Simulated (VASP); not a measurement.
# YAl2N3 (Imm2) in VASP: single point with PBE

Aim: the single point of YAl2N3 with PBE.

Everything below comes from runs of VASP 6.6.1. Logs are shortened: lines on timing, memory, paths and dates and some standing lists are left out, and cuts for length are marked.

## (1) The cell of the first run

Symmetry: Imm2, No. 44, orthorhombic system. The conventional cell has a = 3.299 Å, b = 10.086 Å, c = 4.623 Å, α = 90.00°, β = 90.00°, γ = 90.00°. Y (site symmetry mm2) has 4 N at 2.22 to 2.30 Å within 2.9 Å. Al (site symmetry m) has 4 N at 1.90 to 1.95 Å within 2.5 Å. N (site symmetry mm2) has 2 Al at 1.93 Å and 2 Y at 2.22 Å within 2.6 Å. Within 2.5 Å of N (site symmetry m) lie 3 Al at 1.90 to 1.95 Å and 1 Y at 2.30 Å.

## (2) Single point, PBE

INCAR reads:

```
SYSTEM = YAl2N3
PREC = Accurate
ENCUT = 600
EDIFF = 1E-6
ISMEAR = 0
SIGMA = 0.15
LREAL = .False.
LASPH = .True.
NELM = 120
ALGO = Normal
ISIF = 2
LWAVE = .False.
LCHARG = .False.
GGA = PE
NBANDS = 25
GGA_COMPAT = .False.
```

KPOINTS reads:

```
regular mesh
0
Gamma
  4 4 4
  0 0 0
```

POSCAR reads:

```
YAl2N3
1.0
   -1.6495203494      5.0432323619      2.3113975617
    1.6495203494     -5.0432323619      2.3113975617
    1.6495203494      5.0432323619     -2.3113975617
Y Al N
1 2 3
Direct
   -0.0020402533     -0.0020402533      0.0000000000
    0.3242095889     -0.0028371018      0.3270466908
    0.6701162074     -0.0028371018      0.6729533092
    0.3200660427      0.8200660427      0.5000000000
    0.5302451632      0.7188242071      0.8114209560
    0.9074032511      0.7188242071      0.1885790440
```

Potentials or basis: VASP PAW PBE potentials, release 64 (Y_sv, Al, N).

Command:

```bash
cat potpaw_PBE.64/Y_sv/POTCAR potpaw_PBE.64/Al/POTCAR potpaw_PBE.64/N/POTCAR > POTCAR
mpirun -np 1 vasp_std > vasp.out
```

OUTCAR:

```text
SYSTEM = YAl2N3
   PREC = Accurate
   ENCUT = 600
   EDIFF = 1E-6
   ISMEAR = 0
   LREAL = .False.
   LASPH = .True.
   NELM = 120
   ISIF = 2
   GGA = PE

 ion  position               nearest neighbor table
   1  0.998  0.998  0.000-   4 2.22   4 2.22   5 2.30   6 2.30   2 3.30   3 3.30   3 3.33   3 3.33
                             2 3.33   2 3.33   3 3.34   3 3.34   2 3.34   2 3.34
   2  0.324  0.997  0.327-   6 1.90   4 1.93   5 1.95   5 1.95   3 3.24   3 3.24   3 3.24   3 3.24
                             1 3.30   1 3.33   1 3.33   1 3.34   1 3.34
   3  0.670  0.997  0.673-   5 1.90   4 1.93   6 1.95   6 1.95   2 3.24   2 3.24   2 3.24   2 3.24
                             1 3.30   1 3.33   1 3.33   1 3.34   1 3.34
   4  0.320  0.820  0.500-   3 1.93   2 1.93   1 2.22   1 2.22
   5  0.530  0.719  0.811-   3 1.90   2 1.95   2 1.95   1 2.30
   6  0.907  0.719  0.189-   2 1.90   3 1.95   3 1.95   1 2.30

  LATTYP: Found a body centered orthorhombic cell.
 ALAT       =     3.2990406988
 B/A-ratio  =     1.4012543480
 C/A-ratio  =     3.0573932378

  Lattice vectors:

 A1 = (   1.6495203494,  -5.0432323619,  -2.3113975617)
 A2 = (  -1.6495203494,  -5.0432323619,   2.3113975617)
 A3 = (  -1.6495203494,   5.0432323619,  -2.3113975617)

Analysis of symmetry for initial positions (statically):
=====================================================================
 Subroutine PRICEL returns:
 Original cell was already a primitive cell.

 Routine SETGRP: Setting up the symmetry group for a
 body centered orthorhombic supercell.

 Subroutine GETGRP returns: Found  4 space group operations
 (whereof  4 operations were pure point group operations)
 out of a pool of  8 trial point group operations.

The static configuration has the point symmetry C_2v.

Analysis of symmetry for dynamics (positions and initial velocities):
=====================================================================
 Subroutine PRICEL returns:
 Original cell was already a primitive cell.

 Routine SETGRP: Setting up the symmetry group for a
 body centered orthorhombic supercell.

 Subroutine GETGRP returns: Found  4 space group operations
 (whereof  4 operations were pure point group operations)
 out of a pool of  8 trial point group operations.

The dynamic configuration has the point symmetry C_2v.

 Subroutine INISYM returns: Found  4 space group operations
 (whereof  4 operations are pure point group operations),
 and found     1 'primitive' translations

[... 96 lines left out ...]
   LREAL  =      F    real-space projection
   EDIFFG = 0.1E-04   stopping-criterion for IOM
   NSW    =      0    number of steps for IOM
   IBRION =     -1    ionic relax: 0-MD 1-quasi-New 2-CG
   NFREE  =      0    steps in history (QN), initial steepest desc. (CG)
   ISIF   =      2    stress and relaxation
   ISYM   =      2    0-nonsym 1-usesym 2-fastsym
   POTIM  = 0.5000    time-step for ionic-motion
   TEBEG  =    0.0;   TEEND  =   0.0 temperature during run
   PSTRESS=    0.0 pullay stress
   NELECT =      32.0000    total number of electrons
   NUPDOWN=      -1.0000    fix difference up-down
   EMIN   =  10.00;   EMAX   =-10.00  energy-range for DOS
   EFERMI =   0.00;   METHOD = LEGACY
   ISMEAR =     0;   SIGMA  =   0.15  broadening in eV -4-tet -1-fermi 0-gaus
   EFERMI_NEDOS =   21; number of points for ismear=-14 and -15
   IALGO  =     38    algorithm
   IMIX   =      4    mixing-type and parameters
     AMIX     =   0.40;   BMIX     =  1.00
     AMIX_MAG =   1.60;   BMIX_MAG =  1.00
  volume/ion in A,a.u.               =      12.82        86.51
  Fermi-wavevector in a.u.,A,eV,Ry     =   1.222150  2.309528 20.322339  1.493650
  Thomas-Fermi vector in A             =   2.357307
   LORBIT       =      0    0 simple, 1 ext, 2 COOP (PROOUT), +10 PAW based schemes
   GGA     = PE    functional components
   LHFCALC =     F    Hartree Fock is set to
   AEXX    =    0.0000 exact exchange contribution
   IVDW    =     0    specifies the selected vdW correction
   LEPSILON=     F    determine dielectric tensor
   LRPA    =     F    only Hartree local field effects (RPA)
 non-spin polarized calculation
 Gauss-broadening in eV      SIGMA  =   0.15
  energy-cutoff  :      600.00
  volume of cell :       76.91
 maximum number of plane-waves:      2589
 NGX is ok and might be reduce to    48

 number of electron      32.0000001 magnetization

 Free energy of the ion-electron system (eV)
  ---------------------------------------------------
  ext. energy  EPLUGINS =         0.00000000
  ---------------------------------------------------
  free energy    TOTEN  =       -46.69840509 eV

  energy without entropy =      -46.69840509  energy(sigma->0) =      -46.69840509

 E-fermi :   5.2374     XC(G=0): -10.5893

 val. band max:        4.6072259232   @ k =   0.5000   0.5000   0.5000
 cond. band min:       6.4938229952   @ k =   0.5000   0.5000   0.5000
 fundamental gap:      1.8865970720
 Fermi energy:         5.2373709011

 k-point     1 :       0.0000    0.0000    0.0000
  band No.  band energies     occupation
      1     -35.8970      2.00000
      2     -16.1231      2.00000
      3     -16.1067      2.00000
      4     -15.7921      2.00000
      5      -9.5171      2.00000
      6      -7.4959      2.00000
[... 493 lines left out ...]
     24      12.6452      0.00000
     25      14.6835      0.00000

------------------------ aborting loop because EDIFF is reached ----------------------------------------

  FORCE on cell =-STRESS in cart. coord.  units (eV):
  Direction    XX          YY          ZZ          XY          YZ          ZX
  --------------------------------------------------------------------------------------
  -------------------------------------------------------------------------------------
  Total       -0.1513179     -0.0559303     -0.3040463      0.0000000      0.0000000      0.0000000
  in kB       -3.1520970     -1.1650820     -6.3335765      0.0000000      0.0000000      0.0000000
  external PRESSURE =      -3.5502518 kB  Pullay stress =       0.0000000 kB

 VOLUME and BASIS-vectors are now :
 -----------------------------------------------------------------------------
  energy-cutoff  :      600.00
  volume of cell :       76.91
      direct lattice vectors                 reciprocal lattice vectors
    -1.649520349  5.043232362  2.311397562     0.000000000  0.099142765  0.216319342
     1.649520349 -5.043232362  2.311397562     0.303118419  0.000000000  0.216319342
     1.649520349  5.043232362 -2.311397562     0.303118419  0.099142765  0.000000000

 POSITION                                       TOTAL-FORCE (eV/Angst)
 -----------------------------------------------------------------------------------
      0.00000      0.00000      4.61336        -0.000000      0.000000     -0.035954
      1.64952     -1.74449      2.29828        -0.000000      0.010848     -0.001194
      1.64952      1.74449      2.29828         0.000000     -0.010848     -0.001194
      1.64952      0.00000      1.47960        -0.000000     -0.000000      0.020337
      1.64952      3.14114      1.01158        -0.000000      0.009573      0.009003
      0.00000      1.90210      3.32298         0.000000     -0.009573      0.009003
 -----------------------------------------------------------------------------------
    total drift:                                0.000000     -0.000000     -0.000146

  FREE ENERGIE OF THE ION-ELECTRON SYSTEM (eV)
  ---------------------------------------------------
  free  energy   TOTEN  =       -46.6984050883 eV

  energy  without entropy=      -46.6984050882  energy(sigma->0) =      -46.69840509
```

OSZICAR:

```text
N       E                     dE             d eps       ncg     rms          rms(c)
DAV:   1     0.149646070607E+03    0.14965E+03   -0.17000E+04   900   0.136E+03
DAV:   2    -0.445085846743E+02   -0.19415E+03   -0.18197E+03  1177   0.289E+02
DAV:   3    -0.556570857847E+02   -0.11149E+02   -0.11050E+02  1283   0.629E+01
DAV:   4    -0.559888107003E+02   -0.33172E+00   -0.33149E+00  1312   0.945E+00
DAV:   5    -0.559916997755E+02   -0.28891E-02   -0.28889E-02  1246   0.938E-01    0.350E+01
DAV:   6    -0.465168682465E+02    0.94748E+01   -0.33100E+01  1134   0.348E+01    0.283E+01
DAV:   7    -0.467223246866E+02   -0.20546E+00   -0.33433E+00  1258   0.913E+00    0.193E+01
DAV:   8    -0.467633125250E+02   -0.40988E-01   -0.85841E-01  1167   0.565E+00    0.346E+00
DAV:   9    -0.466986443719E+02    0.64668E-01   -0.30406E-01  1159   0.283E+00    0.524E-01
DAV:  10    -0.466982837590E+02    0.36061E-03   -0.12432E-02  1103   0.773E-01    0.434E-01
DAV:  11    -0.466983882196E+02   -0.10446E-03   -0.11664E-03  1264   0.240E-01    0.117E-01
DAV:  12    -0.466984119448E+02   -0.23725E-04   -0.32906E-04  1168   0.118E-01    0.508E-02
DAV:  13    -0.466984047424E+02    0.72024E-05   -0.62295E-05  1279   0.591E-02    0.231E-02
DAV:  14    -0.466984055900E+02   -0.84766E-06   -0.13451E-05  1336   0.195E-02    0.244E-02
DAV:  15    -0.466984050883E+02    0.50179E-06   -0.24713E-06   981   0.126E-02
   1 F= -.46698405E+02 E0= -.46698405E+02  d E =-.286340E-10
```

Wall time 2.1 min (1 thread of Intel Xeon 8481C, shared host); peak memory 0.37 GiB.

What came out:

```
Free energy            : -46.6984 eV
Pressure               : -0.4 GPa
Largest force          : 0.036 eV/Å
Band gap on the k mesh : 1.89 eV
```

Forces on the atoms (eV/Å):
```
Y    0.000  0.000 -0.036
Al   0.000  0.011 -0.001
Al   0.000 -0.011 -0.001
N    0.000  0.000  0.020
N    0.000  0.010  0.009
N    0.000 -0.010  0.009
```

Caveat: the k points lie up to 0.50 Å⁻¹ apart.
